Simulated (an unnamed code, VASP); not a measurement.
# TaB3Mo2: VASP beside the unnamed code

```
CELL_PARAMETERS angstrom
3.18108 0.00000 0.00000
-1.59054 2.75490 0.00000
0.00000 0.00000 7.81747
ATOMIC_POSITIONS crystal
Ta 0.00000 0.00000 0.00000
B 0.66667 0.33333 0.17324
B 0.33333 0.66667 0.82676
B 0.00000 0.00000 0.50000
Mo 0.66667 0.33333 0.66416
Mo 0.33333 0.66667 0.33584
```

Change from the starting cell: species swapped into the Eu2H3Cl type (P-3m1, No. 164).

Alike in both runs: functional PBE; k mesh 12 × 12 × 6; occupations gaussian, width 0.1 eV; no spin polarisation.

The unnamed code relaxed the structure, and its values are those at the end. VASP's run is a single point on that final structure, the one shown.

```csv
,VASP,unnamed code
version,VASP 6.6.1,unnamed code
potentials or method,"VASP PAW PBE potentials, release 64 (Ta_pv, B, Mo_sv)","scalar-relativistic, plane waves, PAW"
plane-wave cutoff (eV),520,420
valence electrons in the cell,48,50
```

```csv
,VASP,unnamed code,unnamed code less VASP
gap on the k mesh at the Fermi level (eV),none,none,-
pressure (GPa),0.4,0.0,-0.39
rms of the force components (eV/Å),0.005,0.002,-0.0025
```

A gap of «none» marks a metal or a gap that the smearing closes. The functional is the same, so the differences come from potentials, cutoffs and numerics. VASP's potentials hold 48 valence electrons a cell and the unnamed code's 50, so a difference there can come from the potentials and not from the codes.

Neither program's run includes spin-orbit coupling.

How long it took:

- unnamed code: 62 s of wall time on 1 thread of an Arm Neoverse V1, started by `dft run input.yaml --threads 1 --pin off --max-ram 2560MiB --backend cpu --events-out ev --progress --plain --runs-dir out`.

Each time is that of a single run on a host shared with other jobs, which can slow it. The unnamed code's time covers its whole relaxation, of 5 steps. The unnamed code was a development build.
